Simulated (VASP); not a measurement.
A run of VASP 6.6.1 is set up as follows.

Contents of POSCAR:

```
NaV2AgO4F4
1.0
   10.3826000000      0.0000000000      0.0000000000
    0.0000000000      5.8079000000      0.0000000000
   -0.0062114297      0.0000000000      4.9428960972
Na V Ag O F
2 4 2 8 8
Direct
    0.5000000000      0.3245897466      0.7500000000
    0.5000000000      0.6754102534      0.2500000000
    0.2373615154      0.1637081124      0.2434065564
    0.7626384846      0.1637081124      0.2565934436
    0.7626384846      0.8362918876      0.7565934436
    0.2373615154      0.8362918876      0.7434065564
    0.0000000000      0.6768917220      0.2500000000
    0.0000000000      0.3231082780      0.7500000000
    0.1394943782      0.3522594152      0.3725532845
    0.8605056218      0.3522594152      0.1274467155
    0.8605056218      0.6477405848      0.6274467155
    0.1394943782      0.6477405848      0.8725532845
    0.1635876246      0.0976662917      0.9307709678
    0.8364123754      0.0976662917      0.5692290322
    0.8364123754      0.9023337083      0.0692290322
    0.1635876246      0.9023337083      0.4307709678
    0.3669843583      0.3554597099      0.1206030332
    0.6330156417      0.3554597099      0.3793969668
    0.6330156417      0.6445402901      0.8793969668
    0.3669843583      0.6445402901      0.6206030332
    0.3594856737      0.1049792194      0.5355127464
    0.6405143263      0.1049792194      0.9644872536
    0.6405143263      0.8950207806      0.4644872536
    0.3594856737      0.8950207806      0.0355127464
```

File INCAR.step1:

```
ALGO = Normal ; EDIFF = 1E-4
ENCUT = 520 ; GGA = PE
ISMEAR = -1 ; LASPH = True
LCHARG = False ; LREAL = Auto
LUSENCCL = False ; LWAVE = True
NBANDS = 114 ; NELM = 80
PREC = Accurate ; SIGMA = 0.02
```

The input INCAR.step2:

```
ALGO = Normal ; EDIFF = 1E-8
ENCUT = 520 ; ISIF = 2
ISMEAR = -1 ; ISTART = 1
LASPH = True ; LCHARG = False
LEFG = True ; LMIXTAU = True
LREAL = Auto ; LUSENCCL = False
LWAVE = False ; METAGGA = R2SCAN
NBANDS = 114 ; NELM = 80
PREC = Accurate ; SIGMA = 0.02
```

File KPOINTS:

```
k-points
0
Gamma
  2 4 4
```

Potentials or basis: VASP PAW PBE potentials, release 64 (Na_pv, V_sv, Ag, O, F).

Launch:

```console
$ cat potpaw_PBE.64/Na_pv/POTCAR potpaw_PBE.64/V_sv/POTCAR potpaw_PBE.64/Ag/POTCAR potpaw_PBE.64/O/POTCAR potpaw_PBE.64/F/POTCAR > POTCAR
$ cp INCAR.step1 INCAR
$ mpirun -np 1 vasp_std > vasp.out
$ cp INCAR.step2 INCAR
$ mpirun -np 1 vasp_std > vasp.out
```

**Question.** Predict the band gap on the k mesh.

**Answer.** 1.85 eV (least direct gap 1.88 eV).

**Question.** Estimate the pressure.

**Answer.** -1.4 GPa.

**Question.** What does it give for the largest force?

**Answer.** 0.162 eV/Å.

Stress tensor (GPa, compression positive):
```
-1.94  0.00  0.80
 0.00 -0.81  0.00
 0.80  0.00 -1.31
```

Caveat: without QUAD_EFG the Cq values of the log hold for a quadrupole moment of 1 mb, not for the nuclei; the PAW data sets were made with another functional, which shifts forces and pressure a little. A k mesh can miss the band edges.

Time and hardware: the VASP run behind this (24 atoms in its input) needed 14 min on one NVIDIA H100 GPU, with one MPI rank of AMD EPYC 7R13 (Zen 3). The host and GPU were shared, so the time is rough.
